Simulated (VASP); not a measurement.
A run of VASP 6.6.1 is set up as follows.

The input POSCAR:

```
CdSe
1.0
    4.2807120294      0.0000000000      0.0000000000
   -2.1403560147      3.7072053637      0.0000000000
    0.0000000000      0.0000000000     24.6000000000
Cd Se
1 1
Direct
    0.3333333333      0.6666666667      0.3241185347
    0.6666666667      0.3333333333      0.3425481319
```

File INCAR.step1:

```
SYSTEM = CdSe
  PREC = Accurate
  ENCUT = 440
  ISMEAR = 0
  SIGMA = 0.01
  LREAL = .FALSE.
  LASPH = .TRUE.
  NELM = 120
  LDIPOL = .TRUE.
  IDIPOL = 3
  DIPOL = 0.5 0.5 0.333
  NBANDS = 16
  GGA = PE
  ALGO = Normal
  EDIFF = 1E-5
  LWAVE = .TRUE.
  LCHARG = .FALSE.
  GGA_COMPAT = .FALSE.
  NELMDL = -8
```

Contents of INCAR.step2:

```
SYSTEM = CdSe
  PREC = Accurate
  ENCUT = 440
  EDIFF = 1E-6
  ISMEAR = 0
  SIGMA = 0.01
  LREAL = .FALSE.
  LASPH = .TRUE.
  NELM = 120
  ALGO = Normal
  ISIF = 2
  LWAVE = .FALSE.
  LCHARG = .FALSE.
  LDIPOL = .TRUE.
  IDIPOL = 3
  DIPOL = 0.5 0.5 0.333
  METAGGA = R2SCAN
  LMIXTAU = .TRUE.
  NBANDS = 16
  ISTART = 1
  GGA_COMPAT = .FALSE.
```

KPOINTS

```
regular mesh
0
G
  6 6 1
  0 0 0
```

Potentials or basis: VASP PAW PBE potentials, release 64 (Cd, Se).

Command:

```bash
$ cat potpaw_PBE.64/Cd/POTCAR potpaw_PBE.64/Se/POTCAR > POTCAR
$ cp INCAR.step1 INCAR
$ mpirun -np 1 vasp_std > vasp.out
$ cp INCAR.step2 INCAR
$ mpirun -np 1 vasp_std > vasp.out
```

(1) Predict the largest force.

(2) Predict the band gap on the k mesh.

## Answers

(1) 0.024 eV/Å.

(2) 1.93 eV.

Caveat: the cell differs from its parent crystal (strain -3.0%); the PAW data sets were made with another functional, which shifts forces and pressure a little.

Run time: the r2SCAN single point behind this (2 atoms in its input) took 6.7 min of wall time on one MPI rank of Intel Xeon 8481C. The host was shared with other jobs.
